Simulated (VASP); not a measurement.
A run of VASP 6.6.1:

Contents of INCAR:

```
SYSTEM = InSb
  PREC = Accurate
  ENCUT = 520
  EDIFF = 1E-7
  ISMEAR = -1
  SIGMA = 0.1
  LREAL = Auto
  LASPH = .True.
  NELM = 60
  ALGO = Normal
  ISIF = 2
  LWAVE = .False.
  LCHARG = .False.
  GGA = CA
  NBANDS = 86
```

The input KPOINTS:

```
regular mesh
0
Gamma
  2 2 1
  0 0 0
```

File POSCAR:

```
InSb
1.0
    9.1499620000      0.0000000000      0.0000000000
    4.5749810000      7.9240990000      0.0000000000
    0.0000000000      0.0000000000     17.6693200000
In Sb
8 8
Direct
    0.0000000000      0.0000000000      0.0565952736
    0.0000041616      0.4999937532      0.0565952736
    0.5000020765      0.0000000000      0.0565952736
    0.5000062382      0.4999937532      0.0565952736
    0.7088305265      0.6216479628      0.2612607616
    0.7227618467      0.1053242772      0.2616795666
    0.2126045360      0.6406532781      0.2526865776
    0.2348476934      0.1268535388      0.2519621581
    0.1789789524      0.1520551422      0.0734776437
    0.1684058546      0.6693126878      0.0855777132
    0.6722308407      0.1607248976      0.0861889422
    0.6442606733      0.6739567489      0.0996755959
    0.8735435803      0.7798741535      0.3045165292
    0.8861638906      0.3009048726      0.3061464731
    0.3861960001      0.7776909400      0.2979005417
    0.4038932591      0.2975732635      0.3156884362
```

Potentials or basis: VASP PAW LDA potentials, release 64 (In_d, Sb).

Command:

```console
$ cat potpaw_LDA.64/In_d/POTCAR potpaw_LDA.64/Sb/POTCAR > POTCAR
$ mpirun -np 1 vasp_std > vasp.out
```

Hardware: 1 thread of AMD EPYC 7R43 64-Core Processor (Zen 3), on a shared host.

Q: How long does it take, and how much memory?

A: It took 28 min on 1 thread of AMD EPYC 7R43 64-Core Processor (Zen 3), with other jobs on the host, peak memory 1 GiB. Counts: scf iterations 26, k points 4.
